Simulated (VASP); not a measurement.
# CsPbCl3 (C2) in VASP: single point with PBEsol

Aim: the single point of CsPbCl3 with PBEsol.

Everything below comes from runs of VASP 6.6.1. Logs are shortened: lines on timing, memory, paths and dates and some standing lists are left out, and cuts for length are marked.

### 1 The cell of the first run

The typed cell holds 5 atoms: a = 5.652 Å, b = 5.652 Å, c = 5.553 Å, α = 90.34°, β = 90.34°, γ = 89.33°.

### 2 Single point, PBEsol (strain +0.0250 x Voigt [0, 0, 0, 1, 0, 0])

INCAR reads:

```
SYSTEM = CsPbCl3
  PREC = Accurate
  ENCUT = 520
  EDIFF = 1E-6
  ISMEAR = 0
  SIGMA = 0.05
  LREAL = .FALSE.
  LASPH = .TRUE.
  NELM = 80
  ALGO = Normal
  ISIF = 2
  LWAVE = .FALSE.
  LCHARG = .TRUE.
  GGA = PS
  LELF = .TRUE.
  LVHAR = .TRUE.
  NBANDS = 30
```

KPOINTS reads:

```
Automatic mesh
0
G
  6 6 6
  0 0 0
```

POSCAR reads:

```
CsPbCl3
1.0
    3.9732055433      2.3344787292      3.2724692790
   -3.9732055433      2.3344787292      3.2724692790
    0.0000000000     -4.5473151407      3.1864468557
Cs Pb Cl
1 1 3
Direct
    0.5000000000      0.5000000000      0.5000000000
    0.0000000000      0.0000000000      0.0000000000
    0.5000000000      0.0001652038      0.9998347962
    0.0001652038      0.9998347962      0.5000000000
    0.9998347962      0.5000000000      0.0001652038
```

Potentials or basis: VASP PAW PBE potentials, release 64 (Cs_sv, Pb_d, Cl).

The run is started by

```console
> cat potpaw_PBE.64/Cs_sv/POTCAR potpaw_PBE.64/Pb_d/POTCAR potpaw_PBE.64/Cl/POTCAR > POTCAR
> mpirun -np 1 vasp_std > vasp.out
```

OUTCAR:

```text
SYSTEM = CsPbCl3
   PREC = Accurate
   ENCUT = 520
   EDIFF = 1E-6
   ISMEAR = 0
   LREAL = .FALSE.
   LASPH = .TRUE.
   NELM = 80
   ISIF = 2
   GGA = PS

 ion  position               nearest neighbor table
   1  0.500  0.500  0.500-
   2  0.000  0.000  0.000-   4 2.78   4 2.78   5 2.83   3 2.83   5 2.83   3 2.83
   3  0.500  0.000  1.000-   2 2.83   2 2.83
   4  0.000  1.000  0.500-   2 2.78   2 2.78
   5  1.000  0.500  0.000-   2 2.83   2 2.83

  LATTYP: Found a base centered monoclinic cell.
 ALAT       =     8.0396134532
 B/A-ratio  =     0.9884071085
 C/A-ratio  =     0.6906567960
 COS(beta)  =    -0.0084255095

  Lattice vectors:

 A1 = (   3.9732055433,   2.3344787292,   3.2724692790)
 A2 = (  -3.9732055433,   2.3344787292,   3.2724692790)
 A3 = (   0.0000000000,  -4.5473151407,   3.1864468557)

Analysis of symmetry for initial positions (statically):
=====================================================================
 Subroutine PRICEL returns:
 Original cell was already a primitive cell.

 Routine SETGRP: Setting up the symmetry group for a
 base centered monoclinic supercell.

 Subroutine GETGRP returns: Found  2 space group operations
 (whereof  2 operations were pure point group operations)
 out of a pool of  4 trial point group operations.

The static configuration has the point symmetry C_2 .

Analysis of symmetry for dynamics (positions and initial velocities):
=====================================================================
 Subroutine PRICEL returns:
 Original cell was already a primitive cell.

 Routine SETGRP: Setting up the symmetry group for a
 base centered monoclinic supercell.

 Subroutine GETGRP returns: Found  2 space group operations
 (whereof  2 operations were pure point group operations)
 out of a pool of  4 trial point group operations.

The dynamic configuration has the point symmetry C_2 .

 Subroutine INISYM returns: Found  2 space group operations
 (whereof  2 operations are pure point group operations),
 and found     1 'primitive' translations

----------------------------------------------------------------------------------------

                                     Primitive cell

[... 92 lines left out ...]
   LSORBIT =      F    spin-orbit coupling
   LASPH  =      T    aspherical Exc in radial PAW
   ENCUT  =  520.0 eV  38.22 Ry    6.18 a.u.  10.51 10.51 10.32*2*pi/ulx,y,z
   NELM   =     80;   NELMIN=  2; NELMDL= -5     # of ELM steps
   EDIFF  = 0.1E-05   stopping-criterion for ELM
   LREAL  =      F    real-space projection
   EDIFFG = 0.1E-04   stopping-criterion for IOM
   NSW    =      0    number of steps for IOM
   IBRION =     -1    ionic relax: 0-MD 1-quasi-New 2-CG
   NFREE  =      0    steps in history (QN), initial steepest desc. (CG)
   ISIF   =      2    stress and relaxation
   ISYM   =      2    0-nonsym 1-usesym 2-fastsym
   POTIM  = 0.5000    time-step for ionic-motion
   TEBEG  =    0.0;   TEEND  =   0.0 temperature during run
   PSTRESS=    0.0 pullay stress
   NELECT =      44.0000    total number of electrons
   NUPDOWN=      -1.0000    fix difference up-down
   EMIN   =  10.00;   EMAX   =-10.00  energy-range for DOS
   EFERMI =   0.00;   METHOD = LEGACY
   ISMEAR =     0;   SIGMA  =   0.05  broadening in eV -4-tet -1-fermi 0-gaus
   EFERMI_NEDOS =   21; number of points for ismear=-14 and -15
   IALGO  =     38    algorithm
   IMIX   =      4    mixing-type and parameters
     AMIX     =   0.40;   BMIX     =  1.00
     AMIX_MAG =   1.60;   BMIX_MAG =  1.00
  volume/ion in A,a.u.               =      35.47       239.38
  Fermi-wavevector in a.u.,A,eV,Ry     =   1.028663  1.943891 14.396962  1.058147
  Thomas-Fermi vector in A             =   2.162671
   LORBIT       =      0    0 simple, 1 ext, 2 COOP (PROOUT), +10 PAW based schemes
   GGA     = PS    functional components
   LHFCALC =     F    Hartree Fock is set to
   AEXX    =    0.0000 exact exchange contribution
   IVDW    =     0    specifies the selected vdW correction
   LEPSILON=     F    determine dielectric tensor
   LRPA    =     F    only Hartree local field effects (RPA)
 non-spin polarized calculation
 Gauss-broadening in eV      SIGMA  =   0.05
  energy-cutoff  :      520.00
  volume of cell :      177.36
 maximum number of plane-waves:      4794
   NGX = 21   NGY = 21   NGZ = 21

 number of electron      44.0000007 magnetization

 Free energy of the ion-electron system (eV)
  ---------------------------------------------------
  ext. energy  EPLUGINS =         0.00000000
  ---------------------------------------------------
  free energy    TOTEN  =       -18.37544528 eV

  energy without entropy =      -18.37544528  energy(sigma->0) =      -18.37544528

 E-fermi :   1.9218     XC(G=0):  -7.9768

 val. band max:        1.6246453145   @ k =   0.5000   0.5000   0.5000
 cond. band min:       3.3917934474   @ k =   0.5000   0.5000   0.5000
 fundamental gap:      1.7671481329
 Fermi energy:         1.9217558951

 k-point     1 :       0.0000    0.0000    0.0000
  band No.  band energies     occupation
      1     -19.6871      2.00000
      2     -15.1360      2.00000
      3     -15.0982      2.00000
      4     -14.8742      2.00000
      5     -14.8708      2.00000
      6     -14.8673      2.00000
[... 781 lines left out ...]
     29       7.4053      0.00000
     30       7.4401      0.00000

 [... further k-points ...]

------------------------ aborting loop because EDIFF is reached ----------------------------------------

  FORCE on cell =-STRESS in cart. coord.  units (eV):
  Direction    XX          YY          ZZ          XY          YZ          ZX
  --------------------------------------------------------------------------------------
  -------------------------------------------------------------------------------------
  Total       -0.2951357      0.2682311     -0.0172989      0.0000000     -0.5312235      0.0000000
  in kB       -2.6660856      2.4230449     -0.1562684      0.0000000     -4.7987661      0.0000000
  external PRESSURE =      -0.1331030 kB  Pullay stress =       0.0000000 kB

 VOLUME and BASIS-vectors are now :
 -----------------------------------------------------------------------------
  energy-cutoff  :      520.00
  volume of cell :      177.36
      direct lattice vectors                 reciprocal lattice vectors
     3.973205543  2.334478729  3.272469279     0.125842974  0.071382124  0.101868015
    -3.973205543  2.334478729  3.272469279    -0.125842974  0.071382124  0.101868015
     0.000000000 -4.547315141  3.186446856     0.000000000 -0.146618362  0.104593021

 POSITION                                       TOTAL-FORCE (eV/Angst)
 -----------------------------------------------------------------------------------
      0.00000      0.06082      4.86569         0.000015     -0.000000      0.000000
      0.00000      0.00000      0.00000        -0.000156     -0.000000     -0.000000
      1.98595     -3.37894      4.82270         0.000054     -0.000097      0.000045
     -3.97189      0.06082      4.86569         0.000032     -0.000000      0.000000
      1.98595      3.50058      4.90869         0.000054      0.000097     -0.000045
 -----------------------------------------------------------------------------------
    total drift:                                0.000001     -0.000000      0.000000

  FREE ENERGIE OF THE ION-ELECTRON SYSTEM (eV)
  ---------------------------------------------------
  free  energy   TOTEN  =       -18.3754452821 eV

  energy  without entropy=      -18.3754452821  energy(sigma->0) =      -18.37544528
```

stdout:

```text
POSCAR found type information on POSCAR CsPbCl
 POSCAR found :  3 types and       5 ions
 scaLAPACK will be used
 -----------------------------------------------------------------------------
|                                                                             |
|                                                                             |
|     You enforced a specific xc type in the INCAR file but a different       |
|     I HOPE YOU KNOW WHAT YOU ARE DOING!                                     |
|                                                                             |
 -----------------------------------------------------------------------------

 LDA part: xc-table for (Slater+PW92), standard interpolation
 POSCAR, INCAR and KPOINTS ok, starting setup
 FFT: planning ... GRIDC
 FFT: planning ... GRID_SOFT
 FFT: planning ... GRID
 WAVECAR not read
 entering main loop
```

It took 3.2 min on 1 thread of Intel Xeon Platinum 8488C (Sapphire Rapids), shared host; peak memory 0.47 GiB.

Results:

* Free energy: -18.3754 eV
* Pressure: 0.0 GPa
* Band gap on the k mesh: 1.77 eV

Stress tensor (GPa, compression positive):
```
-0.27  0.00  0.00
 0.00  0.24 -0.48
 0.00 -0.48 -0.02
```

Caveat: the cell differs from its parent crystal (strain +0.0250 x Voigt [0, 0, 0, 1, 0, 0]); the PAW data sets were made with another functional, which shifts forces and pressure a little; spin-orbit coupling is left out, which moves the levels of the heavy elements.
